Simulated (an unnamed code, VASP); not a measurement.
Two plane-wave programs on Rb

```
CELL_PARAMETERS angstrom
-2.68596 2.68596 2.68596
2.68596 -2.68596 2.68596
2.68596 2.68596 -2.68596
ATOMIC_POSITIONS crystal
Rb 0.00000 0.00000 0.00000
```

Alike in both runs: task single point; functional LDA; k mesh 8 × 8 × 8; occupations fermi-dirac, width 0.1 eV; no spin polarisation.

|  | VASP | unnamed code |
| --- | --- | --- |
| version | VASP 6.6.1 | unnamed code |
| potentials or method | VASP PAW LDA potentials, release 64 (Rb_sv), cutoff 520 eV | plane waves (420 eV) with PAW, scalar-relativistic |
| valence electrons in the cell | 9 | 9 |

|  | VASP | unnamed code | unnamed code less VASP |
| --- | --- | --- | --- |
| pressure (GPa) | 0.0 | 0.0 | 0.00 |

LDA's correlation is that of Perdew and Zunger in VASP and of Perdew and Wang (1992) in the unnamed code.

Time and hardware:

|  | VASP | unnamed code |
| --- | --- | --- |
| wall time | not given | 0.65 s |
| run on | 1 core | 2 threads |
| processor | Intel Xeon 6975P-C | Arm Neoverse V2 |
| launch command | `mpirun -np 1 vasp_std > vasp.out` | `dft run input.yaml --threads 2 --pin off --max-ram 5120MiB --backend cpu --events-out ev --progress --plain --runs-dir out` |

Each run was timed once on a host shared with other jobs, which can slow it. A run may also have computed things that aren't shown. The unnamed code was a development build. These times show the scale of the cost.
